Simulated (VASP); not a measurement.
# P (Pm-3m) in VASP: single point with PBEsol

Aim: the single point of P with PBEsol.

Program: VASP 6.6.1. These are calculated values, not measurements. Logs are shortened: lines on timing, memory, paths and dates and some standing lists are left out, and cuts for length are marked.

### 1 The cell of the first run

Symmetry: Pm-3m, No. 221, cubic system. Conventional cell: a = 2.407 Å, b = 2.407 Å, c = 2.407 Å, α = 90.00°, β = 90.00°, γ = 90.00°. Within 3.2 Å of P (site symmetry m-3m) lie 6 P at 2.41 Å.

This isn't the form of P at room conditions, which is orthorhombic.

### 2 Single point, PBEsol

The input, INCAR:

```
PREC = Accurate
ENCUT = 500
EDIFF = 1E-6
ISMEAR = 0
SIGMA = 0.1
LREAL = False
LASPH = True
NELM = 120
ALGO = Normal
ISIF = 2
LWAVE = False
LCHARG = False
GGA = PS
NBANDS = 8
GGA_COMPAT = False
```

The input, KPOINTS:

```
regular mesh
0
Gamma
  18 18 18
```

The input, POSCAR:

```
P
1.0
    2.4072602641      0.0000000000      0.0000000000
    0.0000000000      2.4072602641      0.0000000000
    0.0000000000      0.0000000000      2.4073686090
P
1
Direct
    0.0000000000      0.0000000000      0.0000000000
```

Potentials or basis: VASP PAW PBE potentials, release 64 (P).

The run is started by

```bash
> cat potpaw_PBE.64/P/POTCAR > POTCAR
> mpirun -np 1 vasp_std > vasp.out
```

OUTCAR:

```text
PREC = Accurate
   ENCUT = 500
   EDIFF = 1E-6
   ISMEAR = 0
   LREAL = False
   LASPH = True
   NELM = 120
   ISIF = 2
   GGA = PS

 ion  position               nearest neighbor table
   1  0.000  0.000  0.000-

  LATTYP: Found a simple tetragonal cell.
 ALAT       =     2.4072602641
 C/A-ratio  =     1.0000450076

  Lattice vectors:

 A1 = (   2.4072602641,   0.0000000000,   0.0000000000)
 A2 = (   0.0000000000,   2.4072602641,   0.0000000000)
 A3 = (   0.0000000000,   0.0000000000,   2.4073686090)

Analysis of symmetry for initial positions (statically):
=====================================================================
 Subroutine PRICEL returns:
 Original cell was already a primitive cell.

 Routine SETGRP: Setting up the symmetry group for a
 simple tetragonal supercell.

 Subroutine GETGRP returns: Found 16 space group operations
 (whereof 16 operations were pure point group operations)
 out of a pool of 16 trial point group operations.

The static configuration has the point symmetry D_4h.

Analysis of symmetry for dynamics (positions and initial velocities):
=====================================================================
 Subroutine PRICEL returns:
 Original cell was already a primitive cell.

 Routine SETGRP: Setting up the symmetry group for a
 simple tetragonal supercell.

 Subroutine GETGRP returns: Found 16 space group operations
 (whereof 16 operations were pure point group operations)
 out of a pool of 16 trial point group operations.

The dynamic configuration has the point symmetry D_4h.

 Subroutine INISYM returns: Found 16 space group operations
 (whereof 16 operations are pure point group operations),
 and found     1 'primitive' translations

----------------------------------------------------------------------------------------

                                     Primitive cell

  volume of cell :      13.9505

  direct lattice vectors                    reciprocal lattice vectors
     2.407260264  0.000000000  0.000000000     0.415410006  0.000000000  0.000000000
     0.000000000  2.407260264  0.000000000     0.000000000  0.415410006  0.000000000
     0.000000000  0.000000000  2.407368609     0.000000000  0.000000000  0.415391310

  length of vectors
     2.407260264  2.407260264  2.407368609     0.415410006  0.415410006  0.415391310

  position of ions in fractional coordinates (direct lattice)
     0.000000000  0.000000000  0.000000000

  ion indices of the primitive-cell ions
   primitive index   ion index
                 1           1

----------------------------------------------------------------------------------------

 KPOINTS: regular mesh

Automatic generation of k-mesh.
 Grid dimensions read from file:
 generate k-points for:   18   18   18

 Generating k-lattice:

  Cartesian coordinates                     Fractional coordinates (reciprocal lattice)
     0.023078334  0.000000000  0.000000000     0.055555556  0.000000000  0.000000000
     0.000000000  0.023078334  0.000000000     0.000000000  0.055555556  0.000000000
     0.000000000  0.000000000  0.023077295     0.000000000  0.000000000  0.055555556

  Length of vectors
     0.023078334  0.023078334  0.023077295

  Shift w.r.t. Gamma in fractional coordinates (k-lattice)
     0.000000000  0.000000000  0.000000000

 Subroutine IBZKPT returns following result:
 ===========================================

 Found    550 irreducible k-points:

 Following reciprocal coordinates:
            Coordinates               Weight
  0.000000  0.000000  0.000000      1.000000
  0.055556  0.000000  0.000000      4.000000
  0.111111  0.000000  0.000000      4.000000
  0.166667  0.000000  0.000000      4.000000
  0.222222  0.000000  0.000000      4.000000
  0.277778  0.000000  0.000000      4.000000
[... 16 lines left out ...]
  0.277778  0.111111  0.000000      8.000000
  0.333333  0.111111  0.000000      8.000000
 [... further k-points ...]
   k-points           NKPTS =    550   k-points in BZ     NKDIM =    550   number of bands    NBANDS=      8
   number of dos      NEDOS =    301   number of ions     NIONS =      1
   total plane-waves  NPLWV =   5832
   dimension x,y,z NGX =    18 NGY =   18 NGZ =   18
   dimension x,y,z NGXF=    36 NGYF=   36 NGZF=   36
   ions per type =               1
   NGX,Y,Z   is equivalent  to a cutoff of  12.43, 12.43, 12.43 a.u.
   NGXF,Y,Z  is equivalent  to a cutoff of  24.86, 24.86, 24.86 a.u.
 SYSTEM =  unknown system
   PREC   = accura    normal or accurate (medium, high low for compatibility)
   ISTART =      0    job   : 0-new  1-cont  2-samecut
   ICHARG =      2    charge: 1-file 2-atom 10-const
   ISPIN  =      1    spin polarized calculation?
   LNONCOLLINEAR =      F non collinear calculations
   LSORBIT =      F    spin-orbit coupling
   LASPH  =      T    aspherical Exc in radial PAW
   ENCUT  =  500.0 eV  36.75 Ry    6.06 a.u.   4.39  4.39  4.39*2*pi/ulx,y,z
   NELM   =    120;   NELMIN=  2; NELMDL= -5     # of ELM steps
   EDIFF  = 0.1E-05   stopping-criterion for ELM
   LREAL  =      F    real-space projection
   EDIFFG = 0.1E-04   stopping-criterion for IOM
   NSW    =      0    number of steps for IOM
   IBRION =     -1    ionic relax: 0-MD 1-quasi-New 2-CG
   NFREE  =      0    steps in history (QN), initial steepest desc. (CG)
   ISIF   =      2    stress and relaxation
   ISYM   =      2    0-nonsym 1-usesym 2-fastsym
   POTIM  = 0.5000    time-step for ionic-motion
   TEBEG  =    0.0;   TEEND  =   0.0 temperature during run
   PSTRESS=    0.0 pullay stress
   NELECT =       5.0000    total number of electrons
   NUPDOWN=      -1.0000    fix difference up-down
   EMIN   =  10.00;   EMAX   =-10.00  energy-range for DOS
   EFERMI =   0.00;   METHOD = LEGACY
   ISMEAR =     0;   SIGMA  =   0.10  broadening in eV -4-tet -1-fermi 0-gaus
   EFERMI_NEDOS =   21; number of points for ismear=-14 and -15
   IALGO  =     38    algorithm
   IMIX   =      4    mixing-type and parameters
     AMIX     =   0.40;   BMIX     =  1.00
     AMIX_MAG =   1.60;   BMIX_MAG =  1.00
  volume/ion in A,a.u.               =      13.95        94.14
  Fermi-wavevector in a.u.,A,eV,Ry     =   1.162881  2.197526 18.399052  1.352292
  Thomas-Fermi vector in A             =   2.299437
   LORBIT       =      0    0 simple, 1 ext, 2 COOP (PROOUT), +10 PAW based schemes
   GGA     = PS    functional components
   LHFCALC =     F    Hartree Fock is set to
   AEXX    =    0.0000 exact exchange contribution
   IVDW    =     0    specifies the selected vdW correction
   LEPSILON=     F    determine dielectric tensor
   LRPA    =     F    only Hartree local field effects (RPA)
 non-spin polarized calculation
 Gauss-broadening in eV      SIGMA  =   0.10
  energy-cutoff  :      500.00
  volume of cell :       13.95
 maximum number of plane-waves:       368
 NGX is ok and might be reduce to    18

 number of electron       4.9999998 magnetization

 Free energy of the ion-electron system (eV)
  ---------------------------------------------------
  ext. energy  EPLUGINS =         0.00000000
  ---------------------------------------------------
  free energy    TOTEN  =        -5.76360549 eV

  energy without entropy =       -5.76172777  energy(sigma->0) =       -5.76266663

 E-fermi :  10.1310     XC(G=0): -11.5644

 val. band max:       10.0822075819   @ k =   0.1667   0.1111   0.0556
 cond. band min:      10.1896366855   @ k =   0.2778   0.2778   0.5000
 fundamental gap:      0.1074291037
 Fermi energy:        10.1309703097

 k-point     1 :       0.0000    0.0000    0.0000
  band No.  band energies     occupation
      1      -6.7446      2.00000
      2      15.4553      0.00000
      3      15.4573      0.00000
      4      15.4573      0.00000
      5      16.9906      0.00000
      6      16.9912      0.00000
      7      24.8023      0.00000
      8      35.2932      0.00000

 k-point     2 :       0.0556    0.0000    0.0000
  band No.  band energies     occupation
      1      -6.6716      2.00000
      2      13.9620      0.00000
      3      15.5135      0.00000
      4      15.5154      0.00000
      5      17.0494      0.00000
      6      18.3959      0.00000
      7      25.0530      0.00000
      8      34.7170      0.00000

 k-point     3 :       0.1111    0.0000    0.0000
  band No.  band energies     occupation
      1      -6.4529      2.00000
      2      11.9078      0.00000
      3      15.6866      0.00000
      4      15.6885      0.00000
      5      17.2231      0.00000
      6      20.1250      0.00000
      7      25.8456      0.00000
      8      33.3544      0.00000

 k-point     4 :       0.1667    0.0000    0.0000
  band No.  band energies     occupation
      1      -6.0906      2.00000
      2       9.8715      1.99976
      3      15.9705      0.00000
      4      15.9725      0.00000
      5      17.5044      0.00000
      6      21.5345      0.00000
      7      27.1968      0.00000
      8      31.7121      0.00000

 k-point     5 :       0.2222    0.0000    0.0000
  band No.  band energies     occupation
      1      -5.5883      2.00000
      2       7.9178      2.00000
      3      16.3567      0.00000
      4      16.3587      0.00000
      5      17.8792      0.00000
      6      22.6494      0.00000
      7      28.8790      0.00000
      8      30.0416      0.00000
[... 177 lines left out ...]
 k-point    22 :       0.2222    0.1111    0.0000
  band No.  band energies     occupation
      1      -5.2975      2.00000
      2       8.1411      2.00000
      3      13.0583      0.00000
      4      16.5847      0.00000
      5      19.9540      0.00000
      6      24.3156      0.00000
      7      27.0302      0.00000
      8      30.0062      0.00000

 k-point    23 :       0.2778    0.1111    0.0000
  band No.  band energies     occupation
      1      -4.6632      2.00000
      2       6.3243      2.00000
      3      13.5466      0.00000
      4      17.0552      0.00000
      5      20.4504      0.00000
      6      24.5884      0.00000
      7      26.4179      0.00000
      8      28.6709      0.00000

 k-point    24 :       0.3333    0.1111    0.0000
  band No.  band energies     occupation
      1      -3.9115      2.00000
      2       4.6370      2.00000
      3      14.1072      0.00000
      4      17.5813      0.00000
      5      20.9582      0.00000
      6      23.7138      0.00000
      7      26.8019      0.00000
      8      27.2598      0.00000

 [... further k-points ...]
[... 5 lines left out ...]
  --------------------------------------------------------------------------------------
  -------------------------------------------------------------------------------------
  Total        0.1922061      0.1922061      0.1915596      0.0000000      0.0000000     -0.0000000
  in kB       22.0744077     22.0744077     22.0001562      0.0000000      0.0000000     -0.0000000
  external PRESSURE =      22.0496572 kB  Pullay stress =       0.0000000 kB

 VOLUME and BASIS-vectors are now :
 -----------------------------------------------------------------------------
  energy-cutoff  :      500.00
  volume of cell :       13.95
      direct lattice vectors                 reciprocal lattice vectors
     2.407260264  0.000000000  0.000000000     0.415410006  0.000000000  0.000000000
     0.000000000  2.407260264  0.000000000     0.000000000  0.415410006  0.000000000
     0.000000000  0.000000000  2.407368609     0.000000000  0.000000000  0.415391310

 POSITION                                       TOTAL-FORCE (eV/Angst)
 -----------------------------------------------------------------------------------
      0.00000      0.00000      0.00000         0.000000      0.000000      0.000000
 -----------------------------------------------------------------------------------
    total drift:                                0.000000     -0.000000      0.000000

  FREE ENERGIE OF THE ION-ELECTRON SYSTEM (eV)
  ---------------------------------------------------
  free  energy   TOTEN  =        -5.7636054883 eV

  energy  without entropy=       -5.7617277681  energy(sigma->0) =       -5.76266663
```

Run time: 25 s. Hardware: 1 thread of AMD EPYC 7R43 (Zen 3), shared host; peak memory 0.12 GiB.

Results:

```yaml
Free_energy: -5.7636 eV
Pressure: 2.2 GPa
Band_gap_on_the_k_mesh: zero (an odd number of electrons rules out a gap without spin polarisation)
```

Caveat: the PAW data sets were made with another functional, which shifts forces and pressure a little; an odd number of electrons without spin polarisation forces a metal; a magnetic or distorted state may lie lower.

The gap in the log of VASP goes by the Fermi energy; the results here count the filled bands.